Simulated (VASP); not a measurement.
## Al: single point with PBE+D3(BJ)

Al:

```
Al
1.0
    -1.39599    1.96282    1.38335
     1.42081   -1.97425    1.43982
     1.40567    1.99715   -1.41599
Al
1
Direct
  0.00000 0.00000 0.00000
```

| Property | Result |
| --- | --- |
| Program | VASP 6.6.1 |
| Task | single point |
| Functional | PBE |
| Dispersion | D3(BJ) |
| Potentials or basis | VASP PAW PBE potentials, release 64 (Al) |
| Cutoff | 520 eV |
| k mesh | 11 × 12 × 12 |
| Occupations | fermi-dirac, width 0.05 eV |
| Spin | no spin polarisation |

```json
{"Pressure": "-0.1 GPa", "Band gap on the k mesh": "zero (an odd number of electrons rules out a gap without spin polarisation)", "Dispersion energy per atom": "-0.352 eV"}
```

Levels at points of the mesh, in eV from the Fermi level:
```
           k point  band 1  band 2  band 3  band 4
(0.00, 0.00, 0.00)  -11.40   12.70   12.76   13.24
(0.00, 0.50, 0.00)   -3.16   -1.82    5.42    5.75
(0.00, 0.00, 0.50)   -4.78   -4.51   11.43   11.71
(0.00, 0.50, 0.50)   -4.78   -4.51   11.43   11.71
```

Run time: 26 s on 1 thread of Intel(R) Xeon(R) 6975P-C (Granite Rapids), on a shared host, peak memory 0.2 GiB.
